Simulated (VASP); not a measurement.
A run of VASP 6.6.1 is set up as follows.

The input INCAR:

```
PREC     = Accurate       # precision mode
ENCUT    = 520            # plane-wave cutoff, eV
EDIFF    = 1E-6           # SCF threshold, eV
ISMEAR   = 0              # smearing method
SIGMA    = 0.15           # smearing width, eV
LREAL    = False          # projectors in reciprocal space
LASPH    = True           # aspherical terms in the spheres
NELM     = 60             # most SCF steps
ALGO     = Normal         # electronic algorithm
ISIF     = 2              # what is computed and relaxed
LWAVE    = False          # write WAVECAR
LCHARG   = False          # write CHGCAR
GGA      = PE             # functional
NBANDS   = 16             # bands
```

The input KPOINTS:

```
regular mesh
0
Gamma
  16 16 16
```

Contents of POSCAR:

```
GaSb
1.0
   -2.6368500000      2.6368500000      1.4546500000
    2.6368500000     -2.6368500000      1.4546500000
    2.6368500000      2.6368500000     -1.4546500000
Ga Sb
1 1
Direct
    0.2500000000      0.7500000000      0.5000000000
    0.0000000000      0.0000000000      0.0000000000
```

Potentials or basis: VASP PAW PBE potentials, release 64 (Ga_d, Sb).

Launch:

```console
$ cat potpaw_PBE.64/Ga_d/POTCAR potpaw_PBE.64/Sb/POTCAR > POTCAR
$ mpirun -np 1 vasp_std > vasp.out
```

Problem. Estimate the pressure.

Solution. 14.2 GPa.

Problem. What does it give for the band gap on the k mesh?

Solution. Zero (bands 9 and 10 overlap by 5.48 eV).

Stress tensor (GPa, compression positive):
```
13.21  0.00  0.00
 0.00 13.21  0.00
 0.00  0.00 16.17
```

Caveat: the cell stands under pressure; spin-orbit coupling is left out, which moves the levels of the heavy elements.

Cost: the PBE single point behind this (2 atoms in its input) needed 1.7 min on one MPI rank of AMD EPYC 9R45 (Zen 5). The host was shared, so the time is rough.
